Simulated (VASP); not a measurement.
Input of a VASP 6.6.1 run:

INCAR

```
PREC = Accurate ; ENCUT = 520
EDIFF = 1E-6 ; ISMEAR = 0
SIGMA = 0.1 ; LREAL = F
LASPH = T ; NELM = 80
ALGO = Normal ; ISIF = 2
LWAVE = F ; LCHARG = T
GGA = PE ; LELF = T
LVHAR = T ; NBANDS = 18
```

KPOINTS

```
Automatic mesh
0
Gamma
  18 18 18
```

POSCAR

```
Si2W
1.0
   -1.6481739519      1.6481739519      4.0010733979
    1.6481739519     -1.6481739519      4.0010733979
    1.6481739519      1.6481739519     -4.0010733979
Si W
2 1
Direct
    0.3356159764      0.3356159764      0.0000000000
    0.6643840236      0.6643840236      0.0000000000
    0.0000000000      0.0000000000      0.0000000000
```

Potentials or basis: VASP PAW PBE potentials, release 64 (Si, W_sv).

Run with:

```bash
$ cat potpaw_PBE.64/Si/POTCAR potpaw_PBE.64/W_sv/POTCAR > POTCAR
$ mpirun -np 1 vasp_std > vasp.out
```

(1) Estimate the band gap on the k mesh.

(2) Predict the largest force.

## Answers

(1) zero (bands 11 and 12 overlap by 1.11 eV).

(2) 0.005 eV/Å.

Caveat: the cell stands under tension; spin-orbit coupling is left out, which moves the levels of the heavy elements.

The PBE single point behind this (3 atoms in its input) took 2.8 min of wall time on one MPI rank of Intel Xeon 6975P-C (Granite Rapids). The host was shared, so the time is rough.
